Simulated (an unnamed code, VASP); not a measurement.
# One calculation of Al3BSb2, two programs

Contents of INCAR:

```
PREC = Accurate ; ENCUT = 600
EDIFF = 1E-6 ; ISMEAR = 0
SIGMA = 0.2 ; LREAL = F
LASPH = T ; NELM = 100
ALGO = Normal ; ISIF = 3
LWAVE = F ; LCHARG = F
GGA = PE ; IBRION = 2
NSW = 36 ; EDIFFG = -0.08
```

KPOINTS

```
regular mesh
0
Gamma
  3 3 3
```

The input POSCAR:

```
Al3BSb2
1.0
    5.7650000000     -3.3100000000      0.0000000000
    5.7650000000      3.3100000000      0.0000000000
    0.0000000000      0.0000000000      5.7200000000
Al B Sb
6 2 4
Direct
    0.4523000000      0.8369000000      0.4115000000
    0.1631000000      0.5477000000      0.4115000000
    0.8865000000      0.1135000000      0.3470000000
    0.8369000000      0.4523000000      0.9115000000
    0.5477000000      0.1631000000      0.9115000000
    0.1135000000      0.8865000000      0.8470000000
    0.1700000000      0.8300000000      0.4900000000
    0.8300000000      0.1700000000      0.9900000000
    0.5180000000      0.8280000000      0.0000000000
    0.1720000000      0.4820000000      0.0000000000
    0.4820000000      0.1720000000      0.5000000000
    0.8280000000      0.5180000000      0.5000000000
```

Input for the unnamed code:

```yaml
crystal:
  lattice:
    - [5.765, -3.31, 0.0]
    - [5.765, 3.31, 0.0]
    - [0.0, 0.0, 5.72]
  atoms:
    - { symbol: Al, position: [0.4523, 0.8369, 0.4115] }
    - { symbol: Al, position: [0.1631, 0.5477, 0.4115] }
    - { symbol: Al, position: [0.8865, 0.1135, 0.347] }
    - { symbol: Al, position: [0.8369, 0.4523, 0.9115] }
    - { symbol: Al, position: [0.5477, 0.1631, 0.9115] }
    - { symbol: Al, position: [0.1135, 0.8865, 0.847] }
    - { symbol: B, position: [0.17, 0.83, 0.49] }
    - { symbol: B, position: [0.83, 0.17, 0.99] }
    - { symbol: Sb, position: [0.518, 0.828, 0.0] }
    - { symbol: Sb, position: [0.172, 0.482, 0.0] }
    - { symbol: Sb, position: [0.482, 0.172, 0.5] }
    - { symbol: Sb, position: [0.828, 0.518, 0.5] }
basis:
  ecutwfc: 420
kpoints:
  mp_grid: { grid: [3, 3, 3] }
hamiltonian:
  xc: pbe
scf:
  occupations: { method: gaussian, width: 0.2 }
  lower_state_search: "off"
output:
  forces: true
  stress: true
  eigenvalues: true
relax:
  adjacent_minimum: "off"
  f_tol: 0.08
  max_steps: 16
  cell: { stress_tol: 0.8 }
```

Alike in both runs: task relaxation of cell and atoms; functional PBE; k mesh 3 × 3 × 3; occupations gaussian, width 0.2 eV; no spin polarisation.

```csv
,VASP,unnamed code
version,VASP 6.6.1,unnamed code
potentials or method,"VASP PAW PBE potentials, release 64 (Al, B, Sb), cutoff 600 eV","scalar-relativistic, plane waves, PAW"
valence electrons in the cell,44,84
```

|  | VASP | unnamed code | unnamed code less VASP |
| --- | --- | --- | --- |
| gap on the k mesh at the Fermi level, each at its own relaxed structure (eV) | none | none | - |
| relaxed volume (Å³/atom) | 23.82 | 23.65 | -0.175 |
| relaxed length of the cell vector where the two differ most in proportion (Å) | 7.252 | 7.154 | -0.0987 |

A gap of «none» marks a metal or a gap that the smearing closes. VASP's potentials hold 44 valence electrons a cell and the unnamed code's 84, so a difference there can come from the potentials and not from the codes.

The k mesh is coarse, so the values compare programs but aren't converged. Spin-orbit coupling is off throughout. Noted on VASP's run: the volume moved by over 15 %.

How long it took:

|  | unnamed code | VASP |
| --- | --- | --- |
| wall time | 22 s | not given |
| run on | 1 thread | 1 core |
| processor | AMD EPYC 9R45 (Zen 5) | Intel Xeon Platinum 8488C (Sapphire Rapids) |
| launch command | `dft run input.yaml --threads 1 --pin off --max-ram 2560MiB --backend cpu --events-out ev --progress --plain --runs-dir out` | `mpirun -np 1 vasp_std > vasp.out` |

Each time is that of a single run on a host shared with other jobs, which can slow it. The unnamed code's time covers its whole relaxation, of 6 steps. The unnamed code was a development build.
